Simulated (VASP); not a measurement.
Ta: electric field gradients with PBE

The system is Ta.

```
Ta
1.0
     2.75988    0.00000    0.00000
     0.00000    2.75988    0.00000
     0.00000    0.00000    2.75988
Ta
1
Direct
  0.00000 0.00000 0.00000
```

This cell differs from its parent crystal: volume scaled by 1.02.

* Program: VASP 6.6.1
* Task: electric field gradients
* Functional: PBE
* Potentials or basis: VASP PAW PBE potentials, release 64 (Ta_pv)
* Cutoff: 520 eV
* k mesh: 13 × 13 × 13
* Occupations: fermi-dirac, width 0.03 eV
* Spin: no spin polarisation
* Dipole correction: no
* Further INCAR settings: ALGO = Normal; EDIFF = 1e-08; NBANDS = 12

- Pressure: -2.7 GPa

Levels at points of the mesh, in eV from the Fermi level:
| k point | band 4 | band 5 | band 6 | band 7 | band 8 | band 9 |
| --- | --- | --- | --- | --- | --- | --- |
| (0.00, 0.00, 0.00) | -7.16 | -2.51 | -2.51 | 6.00 | 6.00 | 6.00 |

It took 11 s on 1 thread of Intel(R) Xeon(R) Platinum 8488C (Sapphire Rapids), on a shared host, peak memory 0.14 GiB.

Caveat: without QUAD_EFG the Cq values of the log hold for a quadrupole moment of 1 mb, not for the nuclei; spin-orbit coupling is left out, which moves the levels of the heavy elements.
